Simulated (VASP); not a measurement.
## Mo18S35F (a cell with a defect): electric field gradients with PBE

System: Mo18S35F (a cell with a defect).

```
CELL_PARAMETERS angstrom
9.50700 0.00000 0.00000
-4.75350 8.23330 0.00000
0.00000 0.00000 12.32400
ATOMIC_POSITIONS crystal
Mo 0.11111 0.22222 0.25000
Mo 0.11111 0.55556 0.25000
Mo 0.11111 0.88889 0.25000
Mo 0.44444 0.22222 0.25000
Mo 0.44444 0.55556 0.25000
Mo 0.44444 0.88889 0.25000
Mo 0.77778 0.22222 0.25000
Mo 0.77778 0.55556 0.25000
Mo 0.77778 0.88889 0.25000
Mo 0.22222 0.11111 0.75000
Mo 0.22222 0.44444 0.75000
Mo 0.22222 0.77778 0.75000
Mo 0.55556 0.11111 0.75000
Mo 0.55556 0.44444 0.75000
Mo 0.55556 0.77778 0.75000
Mo 0.88889 0.11111 0.75000
Mo 0.88889 0.44444 0.75000
Mo 0.88889 0.77778 0.75000
F 0.11111 0.22222 0.62300
S 0.11111 0.55556 0.62300
S 0.11111 0.88889 0.62300
S 0.44444 0.22222 0.62300
S 0.44444 0.55556 0.62300
S 0.44444 0.88889 0.62300
S 0.77778 0.22222 0.62300
S 0.77778 0.55556 0.62300
S 0.77778 0.88889 0.62300
S 0.22222 0.11111 0.12300
S 0.22222 0.44444 0.12300
S 0.22222 0.77778 0.12300
S 0.55556 0.11111 0.12300
S 0.55556 0.44444 0.12300
S 0.55556 0.77778 0.12300
S 0.88889 0.11111 0.12300
S 0.88889 0.44444 0.12300
S 0.88889 0.77778 0.12300
S 0.11111 0.22222 0.87700
S 0.11111 0.55556 0.87700
S 0.11111 0.88889 0.87700
S 0.44444 0.22222 0.87700
S 0.44444 0.55556 0.87700
S 0.44444 0.88889 0.87700
S 0.77778 0.22222 0.87700
S 0.77778 0.55556 0.87700
S 0.77778 0.88889 0.87700
S 0.22222 0.11111 0.37700
S 0.22222 0.44444 0.37700
S 0.22222 0.77778 0.37700
S 0.55556 0.11111 0.37700
S 0.55556 0.44444 0.37700
S 0.55556 0.77778 0.37700
S 0.88889 0.11111 0.37700
S 0.88889 0.44444 0.37700
S 0.88889 0.77778 0.37700
```

```
Program                : VASP 6.6.1
Task                   : electric field gradients
Functional             : PBE
Potentials or basis    : VASP PAW PBE potentials, release 64 (Mo_sv, F, S)
Cutoff                 : 520 eV
k mesh                 : 3 × 3 × 2
Occupations            : fermi-dirac, width 0.01 eV
Spin                   : no spin polarisation
Dipole correction      : no
Charge                 : 1
Further INCAR settings : LREAL = Auto; ALGO = Normal; EDIFF = 1e-08; NBANDS = 268; NELECT = 468.0
```

```
Largest force                           : 2.067 eV/Å
Largest electric field gradient by atom : Mo -77.9, -77.6, -77.0, -76.8, +125.6, -78.1, -84.9 (each value once); F +16.7; S -45.1, -52.3, -54.1, -50.4, -50.7, -50.0, -44.7, -59.0, -51.7, -53.0, -52.5, -49.8, -49.6 (each value once) V/Å²
```

Forces on the atoms (eV/Å):
```
Mo   0.000  0.000  0.009
Mo   0.012 -0.004  0.005
Mo   0.002  0.012  0.005
Mo  -0.009 -0.008  0.005
Mo  -0.012 -0.004  0.005
Mo   0.000  0.000  0.016
Mo   0.009 -0.008  0.005
Mo   0.000  0.000  0.007
Mo  -0.002  0.012  0.005
Mo  -0.234  0.135 -0.454
Mo   0.000 -0.271 -0.454
Mo  -0.029 -0.017 -0.254
Mo   0.000  0.034 -0.254
Mo  -0.231 -0.133 -0.044
Mo   0.029 -0.017 -0.254
Mo   0.234  0.135 -0.454
Mo   0.231 -0.133 -0.044
Mo   0.000  0.266 -0.044
F    0.000  0.000  2.067
S    0.137 -0.109  0.162
S   -0.027  0.173  0.162
S   -0.163 -0.064  0.162
S   -0.137 -0.109  0.162
S    0.000  0.000  0.069
S    0.163 -0.064  0.162
S    0.000  0.000 -0.041
S    0.027  0.173  0.162
S   -0.001  0.000  0.084
S    0.000 -0.001  0.084
S    0.002  0.001  0.091
S    0.000 -0.003  0.091
S   -0.001 -0.001  0.088
S   -0.002  0.001  0.091
S    0.001  0.000  0.084
S    0.001 -0.001  0.088
S    0.000  0.001  0.088
S    0.000  0.000 -0.648
S    0.263 -0.017 -0.057
S    0.117  0.237 -0.057
S   -0.147 -0.219 -0.057
S   -0.263 -0.017 -0.057
S    0.000  0.000  0.060
S    0.147 -0.219 -0.057
S    0.000  0.000 -0.008
S   -0.117  0.237 -0.057
S   -0.023  0.013 -0.076
S    0.000 -0.026 -0.076
S   -0.001 -0.001 -0.085
S    0.000  0.001 -0.085
S   -0.011 -0.006 -0.082
S    0.001 -0.001 -0.085
S    0.023  0.013 -0.076
S    0.011 -0.006 -0.082
S    0.000  0.012 -0.082
```

Levels at points of the mesh, in eV from the Fermi level:
| k point | band 232 | band 233 | band 234 | band 235 | band 236 | band 237 |
| --- | --- | --- | --- | --- | --- | --- |
| (0.00, 0.00, 0.00) | -0.55 | -0.55 | -0.13 | 0.32 | 0.32 | 0.42 |
| (0.00, 0.00, 0.50) | -0.57 | -0.57 | -0.26 | 0.32 | 0.32 | 0.44 |

Electric field gradients, principal values (V/Å²):
| atom | least | middle | greatest (by size) |
| --- | --- | --- | --- |
| 1 Mo | 38.965 | 38.967 | -77.931 |
| 2 Mo | 38.663 | 38.908 | -77.571 |
| 3 Mo | 38.662 | 38.909 | -77.571 |
| 4 Mo | 38.662 | 38.909 | -77.571 |
| 5 Mo | 38.661 | 38.910 | -77.571 |
| 6 Mo | 38.482 | 38.484 | -76.966 |
| 7 Mo | 38.663 | 38.908 | -77.571 |
| 8 Mo | 38.414 | 38.416 | -76.830 |
| 9 Mo | 38.661 | 38.910 | -77.571 |
| 10 Mo | -6.919 | -118.680 | 125.599 |
| 11 Mo | -6.917 | -118.681 | 125.598 |
| 12 Mo | 32.862 | 45.223 | -78.085 |
| 13 Mo | 32.862 | 45.223 | -78.085 |
| 14 Mo | 42.335 | 42.544 | -84.878 |
| 15 Mo | 32.863 | 45.221 | -78.085 |
| 16 Mo | -6.917 | -118.681 | 125.598 |
| 17 Mo | 42.333 | 42.545 | -84.878 |
| 18 Mo | 42.335 | 42.544 | -84.878 |
| 19 F | -8.320 | -8.333 | 16.653 |
| 20 S | 16.231 | 28.861 | -45.091 |
| 21 S | 16.231 | 28.861 | -45.091 |
| 22 S | 16.231 | 28.861 | -45.091 |
| 23 S | 16.230 | 28.860 | -45.090 |
| 24 S | 26.149 | 26.150 | -52.299 |
| 25 S | 16.231 | 28.861 | -45.091 |
| 26 S | 27.046 | 27.047 | -54.093 |
| 27 S | 16.230 | 28.860 | -45.090 |
| 28 S | 25.101 | 25.330 | -50.431 |
| 29 S | 25.102 | 25.329 | -50.431 |
| 30 S | 25.267 | 25.394 | -50.661 |
| 31 S | 25.267 | 25.394 | -50.661 |
| 32 S | 24.813 | 25.212 | -50.025 |
| 33 S | 25.266 | 25.394 | -50.661 |
| 34 S | 25.102 | 25.329 | -50.431 |
| 35 S | 24.813 | 25.211 | -50.025 |
| 36 S | 24.813 | 25.212 | -50.025 |
| 37 S | 22.365 | 22.366 | -44.730 |
| 38 S | 16.899 | 42.068 | -58.967 |
| 39 S | 16.898 | 42.068 | -58.967 |
| 40 S | 16.898 | 42.068 | -58.967 |
| 41 S | 16.899 | 42.068 | -58.967 |
| 42 S | 25.862 | 25.863 | -51.725 |
| 43 S | 16.899 | 42.068 | -58.967 |
| 44 S | 26.481 | 26.482 | -52.963 |
| 45 S | 16.899 | 42.068 | -58.967 |
| 46 S | 25.842 | 26.619 | -52.460 |
| 47 S | 25.843 | 26.618 | -52.460 |
| 48 S | 24.843 | 24.924 | -49.767 |
| 49 S | 24.843 | 24.924 | -49.767 |
| 50 S | 24.648 | 24.998 | -49.647 |
| 51 S | 24.844 | 24.923 | -49.767 |
| 52 S | 25.843 | 26.618 | -52.460 |
| 53 S | 24.649 | 24.998 | -49.647 |
| 54 S | 24.648 | 24.998 | -49.647 |

It took 7.3 min on 1 × NVIDIA H100 80GB with 1 thread of AMD EPYC 7R13 Processor (Zen 3), with other jobs on the host, peak memory 2.3 GiB.

Caveat: the cell carries a net charge on a neutralising background, which shifts energy and pressure; the cell is charged against a uniform background, so pressure and absolute levels hang on convention; without QUAD_EFG the Cq values of the log hold for a quadrupole moment of 1 mb, not for the nuclei.
